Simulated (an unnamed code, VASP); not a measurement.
## Hf3TiN4: VASP beside the unnamed code

```
CELL_PARAMETERS angstrom
3.11337 0.00000 0.00000
-1.55668 2.69626 0.00000
0.00000 0.00000 10.74519
ATOMIC_POSITIONS crystal
Hf 0.66667 0.33333 0.50000
Hf 0.33333 0.66667 0.75596
Hf 0.33333 0.66667 0.24404
Ti 0.66667 0.33333 0.00000
N 0.00000 0.00000 0.62749
N 0.00000 0.00000 0.11844
N 0.00000 0.00000 0.88156
N 0.00000 0.00000 0.37251
```

Alike in both runs: functional PBE; k mesh 12 × 12 × 4; occupations gaussian, width 0.1 eV; no spin polarisation.

The unnamed code relaxed the structure, and its values are those at the end. VASP's run is a single point on that final structure, the one shown.

|  | VASP | unnamed code |
| --- | --- | --- |
| version | VASP 6.6.1 | unnamed code |
| potentials or method | VASP PAW PBE potentials, release 64 (Hf_pv, Ti_sv, N) | scalar-relativistic, plane waves, PAW |
| plane-wave cutoff (eV) | 520 | 420 |
| valence electrons in the cell | 62 | 110 |

```tsv
	VASP	unnamed code	unnamed code less VASP
gap on the k mesh at the Fermi level (eV)	none	none	-
pressure (GPa)	-1.7	0.0	+1.70
rms of the force components (eV/Å)	0.034	0.001	-0.0330
```

A gap of «none» marks a metal or a gap that the smearing closes. VASP's potentials hold 62 valence electrons a cell and the unnamed code's 110, so a difference there can come from the potentials and not from the codes.

Neither program's run includes spin-orbit coupling.

How long it took:

|  | VASP | unnamed code |
| --- | --- | --- |
| wall time | not given | 26 s |
| run on | 1 core | 4 threads |
| processor | Intel Xeon Platinum 8488C (Sapphire Rapids) | Arm Neoverse V1 |
| launch command | `mpirun -np 1 vasp_std > vasp.out` | `dft run input.yaml --threads 4 --pin off --max-ram 8192MiB --backend cpu --events-out ev --progress --plain --runs-dir out` |

Each run was timed once on a shared host, so it is rough. The unnamed code's time covers its whole relaxation, of 2 steps. The unnamed code was a development build.
